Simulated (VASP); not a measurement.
# Zr2CrN2 (P4/nmm) in VASP: single point with PBE

Aim: the single point of Zr2CrN2 with PBE.

Program: VASP 6.6.1. These are calculated values, not measurements. Logs are shortened: lines on timing, memory, paths and dates and some standing lists are left out, and cuts for length are marked.

### 1 The cell of the first run

Symmetry: P4/nmm, No. 129, tetragonal system. Conventional cell: a = 3.206 Å, b = 3.206 Å, c = 11.910 Å, α = 90.00°, β = 90.00°, γ = 90.00°. Within 2.9 Å of Zr (site symmetry 4mm) lie 6 N at 2.21 to 2.34 Å. Zr (site symmetry 4mm) has 5 N at 2.27 to 2.37 Å and 4 Cr at 2.94 Å within 3.0 Å. Within 2.6 Å of Cr (site symmetry 4mm) lie 1 N at 1.96 Å and 4 Cr at 2.55 Å. Within 2.6 Å of N (site symmetry 4mm) lie 1 Cr at 1.96 Å and 5 Zr at 2.21 to 2.27 Å. Within 3.0 Å of N (site symmetry 4mm) lie 6 Zr at 2.27 to 2.37 Å.

### 2 Single point, PBE

Input file INCAR:

```
ALGO = Normal ; EDIFF = 1E-6
ENCUT = 520 ; GGA = PE
ISIF = 2 ; ISMEAR = 0
LASPH = T ; LCHARG = T
LELF = T ; LREAL = F
LVHAR = T ; LWAVE = F
NBANDS = 57 ; NELM = 100
PREC = Accurate ; SIGMA = 0.1
```

Input file KPOINTS:

```
k-points
0
Gamma
  10 10 4
```

Input file POSCAR:

```
Zr2CrN2
1.0
    3.2061922695      0.0000000000      0.0000000000
    0.0000000000      3.2061922695      0.0000000000
    0.0000000000      0.0000000000     11.9096312445
Zr Cr N
4 2 4
Direct
    0.0000000000      0.5000000000      0.8992969694
    0.0000000000      0.5000000000      0.2942568434
    0.5000000000      0.0000000000      0.7057431566
    0.5000000000      0.0000000000      0.1007030306
    0.0000000000      0.5000000000      0.5488300406
    0.5000000000      0.0000000000      0.4511699594
    0.0000000000      0.5000000000      0.7136899910
    0.0000000000      0.5000000000      0.0956646635
    0.5000000000      0.0000000000      0.9043353365
    0.5000000000      0.0000000000      0.2863100090
```

Potentials or basis: VASP PAW PBE potentials, release 64 (Zr_sv, Cr_pv, N).

On the command line:

```console
$ cat potpaw_PBE.64/Zr_sv/POTCAR potpaw_PBE.64/Cr_pv/POTCAR potpaw_PBE.64/N/POTCAR > POTCAR
$ mpirun -np 1 vasp_std > vasp.out
```

OUTCAR:

```text
EDIFF = 1E-6
   ENCUT = 520
   GGA = PE
   ISIF = 2
   ISMEAR = 0
   LASPH = T
   LREAL = F
   NELM = 100
   PREC = Accurate

 ion  position               nearest neighbor table
   1  0.000  0.500  0.899-   7 2.21   9 2.27   9 2.27   9 2.27   9 2.27   8 2.34   3 3.23   3 3.23
                             3 3.23   3 3.23   4 3.30   4 3.30   4 3.30   4 3.30
   2  0.000  0.500  0.294-  10 2.27  10 2.27  10 2.27  10 2.27   8 2.37   6 2.94   6 2.94   6 2.94
                             6 2.94   5 3.03   4 3.23   4 3.23   4 3.23   4 3.23
   3  0.500  0.000  0.706-   7 2.27   7 2.27   7 2.27   7 2.27   9 2.37   5 2.94   5 2.94   5 2.94
                             5 2.94   6 3.03   1 3.23   1 3.23   1 3.23   1 3.23
   4  0.500  0.000  0.101-  10 2.21   8 2.27   8 2.27   8 2.27   8 2.27   9 2.34   2 3.23   2 3.23
                             2 3.23   2 3.23   1 3.30   1 3.30   1 3.30   1 3.30
   5  0.000  0.500  0.549-   7 1.96   6 2.55   6 2.55   6 2.55   6 2.55   3 2.94   3 2.94   3 2.94
                             3 2.94   2 3.03
   6  0.500  0.000  0.451-  10 1.96   5 2.55   5 2.55   5 2.55   5 2.55   2 2.94   2 2.94   2 2.94
                             2 2.94   3 3.03
   7  0.000  0.500  0.714-   5 1.96   1 2.21   3 2.27   3 2.27   3 2.27   3 2.27
   8  0.000  0.500  0.096-   4 2.27   4 2.27   4 2.27   4 2.27   1 2.34   2 2.37
   9  0.500  0.000  0.904-   1 2.27   1 2.27   1 2.27   1 2.27   4 2.34   3 2.37
  10  0.500  0.000  0.286-   6 1.96   4 2.21   2 2.27   2 2.27   2 2.27   2 2.27

  LATTYP: Found a simple tetragonal cell.
 ALAT       =     3.2061922695
 C/A-ratio  =     3.7145717547

  Lattice vectors:

 A1 = (   3.2061922695,   0.0000000000,   0.0000000000)
 A2 = (   0.0000000000,   3.2061922695,   0.0000000000)
 A3 = (   0.0000000000,   0.0000000000,  11.9096312445)

Analysis of symmetry for initial positions (statically):
=====================================================================
 Subroutine PRICEL returns:
 Original cell was already a primitive cell.

 Routine SETGRP: Setting up the symmetry group for a
 simple tetragonal supercell.

 Subroutine GETGRP returns: Found 16 space group operations
 (whereof  8 operations were pure point group operations)
 out of a pool of 16 trial point group operations.

The static configuration has the point symmetry D_2d.
 The point group associated with its full space group is D_4h.

Analysis of symmetry for dynamics (positions and initial velocities):
=====================================================================
 Subroutine PRICEL returns:
 Original cell was already a primitive cell.

[... 136 lines left out ...]
   NUPDOWN=      -1.0000    fix difference up-down
   EMIN   =  10.00;   EMAX   =-10.00  energy-range for DOS
   EFERMI =   0.00;   METHOD = LEGACY
   ISMEAR =     0;   SIGMA  =   0.10  broadening in eV -4-tet -1-fermi 0-gaus
   EFERMI_NEDOS =   21; number of points for ismear=-14 and -15
   IALGO  =     38    algorithm
   IMIX   =      4    mixing-type and parameters
     AMIX     =   0.40;   BMIX     =  1.00
     AMIX_MAG =   1.60;   BMIX_MAG =  1.00
  volume/ion in A,a.u.               =      12.24        82.62
  Fermi-wavevector in a.u.,A,eV,Ry     =   1.488372  2.812616 30.140341  2.215253
  Thomas-Fermi vector in A             =   2.601415
   LORBIT       =      0    0 simple, 1 ext, 2 COOP (PROOUT), +10 PAW based schemes
   GGA     = PE    functional components
   LHFCALC =     F    Hartree Fock is set to
   AEXX    =    0.0000 exact exchange contribution
   IVDW    =     0    specifies the selected vdW correction
   LEPSILON=     F    determine dielectric tensor
   LRPA    =     F    only Hartree local field effects (RPA)
 non-spin polarized calculation
 Gauss-broadening in eV      SIGMA  =   0.10
  energy-cutoff  :      520.00
  volume of cell :      122.43
 maximum number of plane-waves:      3344
 NGX is ok and might be reduce to    24
   NGX = 11   NGY = 11   NGZ = 45

 number of electron      92.0000003 magnetization

 Free energy of the ion-electron system (eV)
  ---------------------------------------------------
  ext. energy  EPLUGINS =         0.00000000
  ---------------------------------------------------
  free energy    TOTEN  =      -100.01932336 eV

  energy without entropy =     -100.00270124  energy(sigma->0) =     -100.01101230

 E-fermi :  11.3804     XC(G=0): -12.5975

 val. band max:       11.3766663051   @ k =   0.2000   0.2000   0.5000
 cond. band min:      11.3815646664   @ k =   0.1000   0.0000   0.0000
 fundamental gap:      0.0048983613
 Fermi energy:        11.3804344805

 k-point     1 :       0.0000    0.0000    0.0000
  band No.  band energies     occupation
      1     -38.3060      2.00000
      2     -38.2306      2.00000
      3     -37.7974      2.00000
      4     -37.7974      2.00000
      5     -31.8980      2.00000
      6     -31.8671      2.00000
[... 1429 lines left out ...]
     56      13.3958      0.00000
     57      13.7900      0.00000

 [... further k-points ...]

------------------------ aborting loop because EDIFF is reached ----------------------------------------

  FORCE on cell =-STRESS in cart. coord.  units (eV):
  Direction    XX          YY          ZZ          XY          YZ          ZX
  --------------------------------------------------------------------------------------
  -------------------------------------------------------------------------------------
  Total        0.2460274      0.2460274      0.2754801      0.0000000      0.0000000      0.0000000
  in kB        3.2197093      3.2197093      3.6051505      0.0000000      0.0000000      0.0000000
  external PRESSURE =       3.3481897 kB  Pullay stress =       0.0000000 kB

 VOLUME and BASIS-vectors are now :
 -----------------------------------------------------------------------------
  energy-cutoff  :      520.00
  volume of cell :      122.43
      direct lattice vectors                 reciprocal lattice vectors
     3.206192269  0.000000000  0.000000000     0.311896454  0.000000000  0.000000000
     0.000000000  3.206192269  0.000000000     0.000000000  0.311896454  0.000000000
     0.000000000  0.000000000 11.909631244     0.000000000  0.000000000  0.083965656

 POSITION                                       TOTAL-FORCE (eV/Angst)
 -----------------------------------------------------------------------------------
      0.00000      1.60310     10.71030        -0.000000      0.000000      0.000346
      0.00000      1.60310      3.50449         0.000000     -0.000000      0.016320
      1.60310      0.00000      8.40514         0.000000     -0.000000     -0.016320
      1.60310      0.00000      1.19934         0.000000     -0.000000     -0.000346
      0.00000      1.60310      6.53636         0.000000     -0.000000     -0.048015
      1.60310      0.00000      5.37327        -0.000000     -0.000000      0.048015
      0.00000      1.60310      8.49978        -0.000000      0.000000      0.029566
      0.00000      1.60310      1.13933         0.000000     -0.000000      0.002341
      1.60310      0.00000     10.77030         0.000000     -0.000000     -0.002341
      1.60310      0.00000      3.40985         0.000000     -0.000000     -0.029566
 -----------------------------------------------------------------------------------
    total drift:                                0.000000      0.000000      0.000000

  FREE ENERGIE OF THE ION-ELECTRON SYSTEM (eV)
  ---------------------------------------------------
  free  energy   TOTEN  =      -100.0193233564 eV

  energy  without entropy=     -100.0027012358  energy(sigma->0) =     -100.01101230
```

OSZICAR:

```text
N       E                     dE             d eps       ncg     rms          rms(c)
DAV:   1     0.116450553921E+04    0.11645E+04   -0.49423E+04  7326   0.175E+03
DAV:   2     0.134653191926E+02   -0.11510E+04   -0.11015E+04  7525   0.535E+02
DAV:   3    -0.108981620804E+03   -0.12245E+03   -0.11904E+03 10393   0.160E+02
DAV:   4    -0.117453950741E+03   -0.84723E+01   -0.84193E+01 11171   0.353E+01
DAV:   5    -0.117957092068E+03   -0.50314E+00   -0.50286E+00 11012   0.735E+00    0.505E+01
DAV:   6    -0.123945327904E+03   -0.59882E+01   -0.21532E+02  9468   0.636E+01    0.568E+01
DAV:   7    -0.107735841302E+03    0.16209E+02   -0.19910E+02 10195   0.950E+01    0.304E+01
DAV:   8    -0.102043863298E+03    0.56920E+01   -0.78826E+01  9011   0.250E+01    0.141E+01
DAV:   9    -0.100219935201E+03    0.18239E+01   -0.80278E+00  9463   0.128E+01    0.699E+00
DAV:  10    -0.100094724393E+03    0.12521E+00   -0.16337E+00 10435   0.439E+00    0.457E+00
DAV:  11    -0.100028194733E+03    0.66530E-01   -0.62944E-01  9671   0.411E+00    0.145E+00
DAV:  12    -0.100023146766E+03    0.50480E-02   -0.41787E-02 10412   0.103E+00    0.621E-01
DAV:  13    -0.100020548167E+03    0.25986E-02   -0.96153E-03  8877   0.442E-01    0.327E-01
DAV:  14    -0.100019390942E+03    0.11572E-02   -0.50666E-03  9116   0.377E-01    0.948E-02
DAV:  15    -0.100019332563E+03    0.58379E-04   -0.95453E-04 10121   0.124E-01    0.427E-02
DAV:  16    -0.100019323592E+03    0.89713E-05   -0.82219E-05  9443   0.397E-02    0.283E-02
DAV:  17    -0.100019323356E+03    0.23545E-06   -0.74719E-06  8185   0.137E-02
   1 F= -.10001932E+03 E0= -.10001101E+03  d E =-.166221E-01
```

It took 6.9 min on 1 thread of Intel Xeon Platinum 8259CL at 2.50GHz (Skylake/Cascade Lake), shared host; peak memory 0.45 GiB.

Results:

| Property | Result |
| --- | --- |
| Free energy | -100.0193 eV |
| Pressure | 0.3 GPa |
| Largest force | 0.048 eV/Å |
| Band gap on the k mesh | zero (band 46 reaches 12.16 eV, above the bottom of band 47 at 10.78 eV) |

Forces in eV/Å, atoms in the order of the input:
```
Zr   0.000  0.000  0.000
Zr   0.000  0.000  0.016
Zr   0.000  0.000 -0.016
Zr   0.000  0.000  0.000
Cr   0.000  0.000 -0.048
Cr   0.000  0.000  0.048
N    0.000  0.000  0.030
N    0.000  0.000  0.002
N    0.000  0.000 -0.002
N    0.000  0.000 -0.030
```

Caveat: the run has no spin polarisation. With open d or f shells a metallic result of PBE can be an artefact of self-interaction; +U or a hybrid may open a gap.
